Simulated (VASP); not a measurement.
# MnHg (P4/mmm) in VASP: a series of runs

The runs below take MnHg through single point, with PBE.

Everything below comes from runs of VASP 6.6.1. Logs are shortened: lines on timing, memory, paths and dates and some standing lists are left out, and cuts for length are marked.

**1. The cell of the first run**

It takes space group P4/mmm (No. 123, tetragonal). The conventional cell has a = 3.288 Å, b = 3.288 Å, c = 3.313 Å, α = 90.00°, β = 90.00°, γ = 90.00°. Within 3.8 Å of Hg (site symmetry 4/mmm) lie 8 Mn at 2.85 Å and 6 Hg at 3.29 to 3.31 Å. Within 3.8 Å of Mn (site symmetry 4/mmm) lie 8 Hg at 2.85 Å and 6 Mn at 3.29 to 3.31 Å.

**2. Single point, PBE, collinear spin, ferromagnetic start**

Contents of INCAR:

```
  PREC = Accurate
  ENCUT = 520
  EDIFF = 1E-7
  ISMEAR = -1
  SIGMA = 0.1
  LREAL = F
  LASPH = T
  NELM = 150
  ALGO = Normal
  ISIF = 2
  LWAVE = F
  LCHARG = F
  ISPIN = 2
  MAGMOM = 0 5.33
  LORBIT = 11
  NUPDOWN = 5.33
  LMAXMIX = 4
  GGA = PE
  NBANDS = 24
```

Contents of KPOINTS:

```
regular mesh
0
Gamma
  9 9 9
```

Contents of POSCAR:

```
MnHg
1.0
    3.2880000000      0.0000000000      0.0000000000
    0.0000000000      3.2880000000      0.0000000000
    0.0000000000      0.0000000000      3.3130000000
Hg Mn
1 1
Direct
    0.0000000000      0.0000000000      0.0000000000
    0.5000000000      0.5000000000      0.5000000000
```

Potentials or basis: VASP PAW PBE potentials, release 64 (Hg, Mn_pv).

Command:

```bash
> cat potpaw_PBE.64/Hg/POTCAR potpaw_PBE.64/Mn_pv/POTCAR > POTCAR
> mpirun -np 1 vasp_std > vasp.out
```

OUTCAR:

```text
PREC = Accurate
   ENCUT = 520
   EDIFF = 1E-7
   ISMEAR = -1
   LREAL = F
   LASPH = T
   NELM = 150
   ISIF = 2
   ISPIN = 2
   LORBIT = 11
   NUPDOWN = 5.33
   GGA = PE

 ion  position               nearest neighbor table
   1  0.000  0.000  0.000-   2 2.85   2 2.85   2 2.85   2 2.85   2 2.85   2 2.85   2 2.85   2 2.85

   2  0.500  0.500  0.500-   1 2.85   1 2.85   1 2.85   1 2.85   1 2.85   1 2.85   1 2.85   1 2.85

  LATTYP: Found a simple tetragonal cell.
 ALAT       =     3.2880000000
 C/A-ratio  =     1.0076034063

  Lattice vectors:

 A1 = (   3.2880000000,   0.0000000000,   0.0000000000)
 A2 = (   0.0000000000,   3.2880000000,   0.0000000000)
 A3 = (   0.0000000000,   0.0000000000,   3.3130000000)

Analysis of symmetry for initial positions (statically):
=====================================================================
 Subroutine PRICEL returns:
 Original cell was already a primitive cell.

 Routine SETGRP: Setting up the symmetry group for a
 simple tetragonal supercell.

 Subroutine GETGRP returns: Found 16 space group operations
 (whereof 16 operations were pure point group operations)
 out of a pool of 16 trial point group operations.

The static configuration has the point symmetry D_4h.

Analysis of symmetry for dynamics (positions and initial velocities):
=====================================================================
 Subroutine PRICEL returns:
 Original cell was already a primitive cell.

 Routine SETGRP: Setting up the symmetry group for a
 simple tetragonal supercell.

 Subroutine GETGRP returns: Found 16 space group operations
 (whereof 16 operations were pure point group operations)
 out of a pool of 16 trial point group operations.

The dynamic configuration has the point symmetry D_4h.

Analysis of structural, dynamic, and magnetic symmetry:
=====================================================================
 Subroutine PRICEL returns:
 Original cell was already a primitive cell.

 Routine SETGRP: Setting up the symmetry group for a
 simple tetragonal supercell.

 Subroutine GETGRP returns: Found 16 space group operations
 (whereof 16 operations were pure point group operations)
 out of a pool of 16 trial point group operations.

The overall configuration has the point symmetry D_4h.

 Subroutine INISYM returns: Found 16 space group operations
 (whereof 16 operations are pure point group operations),
 and found     1 'primitive' translations

----------------------------------------------------------------------------------------

                                     Primitive cell

  volume of cell :      35.8167

  direct lattice vectors                    reciprocal lattice vectors
     3.288000000  0.000000000  0.000000000     0.304136253  0.000000000  0.000000000
     0.000000000  3.288000000  0.000000000     0.000000000  0.304136253  0.000000000
     0.000000000  0.000000000  3.313000000     0.000000000  0.000000000  0.301841232

  length of vectors
     3.288000000  3.288000000  3.313000000     0.304136253  0.304136253  0.301841232

  position of ions in fractional coordinates (direct lattice)
     0.000000000  0.000000000  0.000000000
     0.500000000  0.500000000  0.500000000

  ion indices of the primitive-cell ions
   primitive index   ion index
                 1           1
                 2           2

----------------------------------------------------------------------------------------

 KPOINTS: regular mesh

Automatic generation of k-mesh.
 Grid dimensions read from file:
 generate k-points for:    9    9    9

 Generating k-lattice:

  Cartesian coordinates                     Fractional coordinates (reciprocal lattice)
     0.033792917  0.000000000  0.000000000     0.111111111  0.000000000  0.000000000
     0.000000000  0.033792917  0.000000000     0.000000000  0.111111111  0.000000000
     0.000000000  0.000000000  0.033537915     0.000000000  0.000000000  0.111111111

  Length of vectors
     0.033792917  0.033792917  0.033537915

  Shift w.r.t. Gamma in fractional coordinates (k-lattice)
     0.000000000  0.000000000  0.000000000

 Subroutine IBZKPT returns following result:
 ===========================================

 Found     75 irreducible k-points:

 Following reciprocal coordinates:
            Coordinates               Weight
  0.000000  0.000000  0.000000      1.000000
  0.111111  0.000000  0.000000      4.000000
  0.222222  0.000000  0.000000      4.000000
  0.333333  0.000000  0.000000      4.000000
  0.444444  0.000000  0.000000      4.000000
  0.111111  0.111111  0.000000      4.000000
[... 16 lines left out ...]
  0.333333  0.111111  0.111111     16.000000
  0.444444  0.111111  0.111111     16.000000
 [... further k-points ...]
   k-points           NKPTS =     75   k-points in BZ     NKDIM =     75   number of bands    NBANDS=     24
   number of dos      NEDOS =    301   number of ions     NIONS =      2
   total plane-waves  NPLWV =  16128
   dimension x,y,z NGX =    24 NGY =   24 NGZ =   28
   dimension x,y,z NGXF=    48 NGYF=   48 NGZF=   56
   ions per type =               1   1
   NGX,Y,Z   is equivalent  to a cutoff of  12.13, 12.13, 14.05 a.u.
   NGXF,Y,Z  is equivalent  to a cutoff of  24.27, 24.27, 28.10 a.u.
 SYSTEM =  unknown system
   PREC   = accura    normal or accurate (medium, high low for compatibility)
   ISTART =      0    job   : 0-new  1-cont  2-samecut
   ICHARG =      2    charge: 1-file 2-atom 10-const
   ISPIN  =      2    spin polarized calculation?
   LNONCOLLINEAR =      F non collinear calculations
   LSORBIT =      F    spin-orbit coupling
   LASPH  =      T    aspherical Exc in radial PAW
   ENCUT  =  520.0 eV  38.22 Ry    6.18 a.u.   6.11  6.11  6.16*2*pi/ulx,y,z
   NELM   =    150;   NELMIN=  2; NELMDL= -5     # of ELM steps
   EDIFF  = 0.1E-06   stopping-criterion for ELM
   LREAL  =      F    real-space projection
   EDIFFG = 0.1E-05   stopping-criterion for IOM
   NSW    =      0    number of steps for IOM
   IBRION =     -1    ionic relax: 0-MD 1-quasi-New 2-CG
   NFREE  =      0    steps in history (QN), initial steepest desc. (CG)
   ISIF   =      2    stress and relaxation
   ISYM   =      2    0-nonsym 1-usesym 2-fastsym
   POTIM  = 0.5000    time-step for ionic-motion
   TEBEG  =    0.0;   TEEND  =   0.0 temperature during run
   PSTRESS=    0.0 pullay stress
   NELECT =      25.0000    total number of electrons
   NUPDOWN=       5.3300    fix difference up-down
   EMIN   =  10.00;   EMAX   =-10.00  energy-range for DOS
   EFERMI =   0.00;   METHOD = LEGACY
   ISMEAR =    -1;   SIGMA  =   0.10  broadening in eV -4-tet -1-fermi 0-gaus
   EFERMI_NEDOS =   21; number of points for ismear=-14 and -15
   IALGO  =     38    algorithm
   IMIX   =      4    mixing-type and parameters
     AMIX     =   0.40;   BMIX     =  1.00
     AMIX_MAG =   1.60;   BMIX_MAG =  1.00
  volume/ion in A,a.u.               =      17.91       120.85
  Fermi-wavevector in a.u.,A,eV,Ry     =   1.452200  2.744260 28.693127  2.108885
  Thomas-Fermi vector in A             =   2.569610
   LORBIT       =     11    0 simple, 1 ext, 2 COOP (PROOUT), +10 PAW based schemes
   GGA     = PE    functional components
   LHFCALC =     F    Hartree Fock is set to
   AEXX    =    0.0000 exact exchange contribution
   IVDW    =     0    specifies the selected vdW correction
   LEPSILON=     F    determine dielectric tensor
   LRPA    =     F    only Hartree local field effects (RPA)
 spin polarized calculation
  energy-cutoff  :      520.00
  volume of cell :       35.82
 maximum number of plane-waves:       975
   NGX = 13   NGY = 13   NGZ = 13

 number of electron      25.0000000 magnetization       5.3300002

 Free energy of the ion-electron system (eV)
  ---------------------------------------------------
  ext. energy  EPLUGINS =         0.00000000
  ---------------------------------------------------
  free energy    TOTEN  =        -7.43778660 eV

  energy without entropy =       -7.40592448  energy(sigma->0) =       -7.42185554

 E-fermi :   4.8496     XC(G=0): -11.7500

 val. band max:        7.8231932611   @ k =   0.3333   0.0000   0.4444
 cond. band min:       4.8919842751   @ k =   0.3333   0.3333   0.0000
 fundamental gap:     -2.9312089860
 Fermi energy:         7.8355170979

 spin component 1

 k-point     1 :       0.0000    0.0000    0.0000
  band No.  band energies     occupation
      1     -45.1711      1.00000
      2     -45.1705      1.00000
      3     -45.1705      1.00000
      4      -4.3055      1.00000
      5      -2.5869      1.00000
      6      -2.5776      1.00000
[... 16 lines left out ...]
     23      22.5769      0.00000
     24      26.4762      0.00000
[... 598 lines left out ...]
      2     -45.1717      1.00000
      3     -45.1712      1.00000
      4      -2.3477      1.00000
      5      -2.1109      1.00000
      6      -1.9721      1.00000
[... 16 lines left out ...]
     23      21.0145      0.00000
     24      24.6454      0.00000

 [... further k-points ...]

 spin component 2

 k-point     1 :       0.0000    0.0000    0.0000
  band No.  band energies     occupation
      1     -40.5307      1.00000
      2     -40.5307      1.00000
      3     -40.5302      1.00000
      4      -3.5133      1.00000
      5      -2.3223      1.00000
      6      -2.3094      1.00000
[... 16 lines left out ...]
     23      23.2693      0.00000
     24      27.9481      0.00000
[... 598 lines left out ...]
      2     -40.5315      1.00000
      3     -40.5308      1.00000
      4      -1.9964      1.00000
      5      -1.9553      1.00000
      6      -1.6779      1.00000
[... 16 lines left out ...]
     23      21.8260      0.00000
     24      25.6432      0.00000

 [... further k-points ...]

------------------------ aborting loop because EDIFF is reached ----------------------------------------

  FORCE on cell =-STRESS in cart. coord.  units (eV):
  Direction    XX          YY          ZZ          XY          YZ          ZX
  --------------------------------------------------------------------------------------
  -------------------------------------------------------------------------------------
  Total        3.6695703      3.6695703      3.7222653      0.0000000      0.0000000     -0.0000000
  in kB      164.1499444    164.1499444    166.5071376      0.0000000      0.0000000     -0.0000000
  external PRESSURE =     164.9356754 kB  Pullay stress =       0.0000000 kB

 VOLUME and BASIS-vectors are now :
 -----------------------------------------------------------------------------
  energy-cutoff  :      520.00
  volume of cell :       35.82
      direct lattice vectors                 reciprocal lattice vectors
     3.288000000  0.000000000  0.000000000     0.304136253  0.000000000  0.000000000
     0.000000000  3.288000000  0.000000000     0.000000000  0.304136253  0.000000000
     0.000000000  0.000000000  3.313000000     0.000000000  0.000000000  0.301841232

 POSITION                                       TOTAL-FORCE (eV/Angst)
 -----------------------------------------------------------------------------------
      0.00000      0.00000      0.00000         0.000000      0.000000      0.000000
      1.64400      1.64400      1.65650         0.000000      0.000000      0.000000
 -----------------------------------------------------------------------------------
    total drift:                                0.000000      0.000000     -0.000000

  FREE ENERGIE OF THE ION-ELECTRON SYSTEM (eV)
  ---------------------------------------------------
  free  energy   TOTEN  =        -7.4377866003 eV

  energy  without entropy=       -7.4059244833  energy(sigma->0) =       -7.42185554

 total charge

# of ion       s       p       d       tot
------------------------------------------
    1        0.899   0.521   9.244  10.664
    2        0.292   6.211   4.852  11.354
--------------------------------------------------
tot          1.191   6.732  14.096  22.019

 magnetization (x)

# of ion       s       p       d       tot
------------------------------------------
    1        0.063   0.110   0.116   0.289
    2        0.083   0.090   4.273   4.446
--------------------------------------------------
tot          0.146   0.200   4.389   4.735
```

Run time: 2.5 min. Hardware: 1 thread of AMD EPYC 9755, shared host; peak memory 0.19 GiB.

What came out:

* Free energy: -7.4378 eV
* Pressure: 16.5 GPa
* Net moment: 5.33 μB per cell
* Site moments: Hg +0.29; Mn +4.45 μB
* Valence electrons inside the program's atomic spheres: Hg 10.66; Mn 11.35

Caveat: the cell stands under pressure; spin-orbit coupling is left out, which moves the levels of the heavy elements; the total moment is fixed, so each spin has its own Fermi level and the state may be an excited one.

**3. Single point, PBE, collinear spin, ferromagnetic start**

Contents of INCAR:

```
ALGO = Normal
EDIFF = 1E-6
ENCUT = 520
GGA = PE
ISIF = 2
ISMEAR = -1
ISPIN = 2
LASPH = T
LCHARG = F
LMAXMIX = 4
LORBIT = 11
LREAL = F
LWAVE = F
MAGMOM = 0 0.45
NBANDS = 24
NELM = 150
PREC = Accurate
SIGMA = 0.1
```

Contents of KPOINTS:

```
k-points
0
Gamma
  9 9 9
```

POSCAR is that of step 2.

Potentials or basis: VASP PAW PBE potentials, release 64 (Hg, Mn_pv).

Command:

```bash
> cat potpaw_PBE.64/Hg/POTCAR potpaw_PBE.64/Mn_pv/POTCAR > POTCAR
> mpirun -np 1 vasp_std > vasp.out
```

It took 2.8 min on 1 thread of AMD EPYC 9755, shared host; peak memory 0.19 GiB.

Results (log left out):

| Property | Result |
| --- | --- |
| Free energy | -8.5106 eV |
| Pressure | 1.9 GPa |
| Net moment | 3.82 μB per cell |
| Site moments | Hg -0.06; Mn +3.75 μB |
| Valence electrons inside the program's atomic spheres | Hg 10.60; Mn 11.42 |

Levels at points of the mesh, in eV from the Fermi level:
Spin up:
```tsv
k point	band 10	band 11	band 12	band 13	band 14	band 15	band 16	band 17	band 18	band 19
(0.00, 0.00, 0.00)	-2.87	-2.85	-1.99	-1.99	-1.98	4.81	5.03	5.03	8.83	11.27
```
Spin down:
| k point | band 8 | band 9 | band 10 | band 11 | band 12 | band 13 | band 14 | band 15 |
| --- | --- | --- | --- | --- | --- | --- | --- | --- |
| (0.00, 0.00, 0.00) | -7.11 | -7.10 | 0.29 | 0.31 | 1.51 | 1.51 | 1.53 | 5.17 |

Caveat: spin-orbit coupling is left out, which moves the levels of the heavy elements.
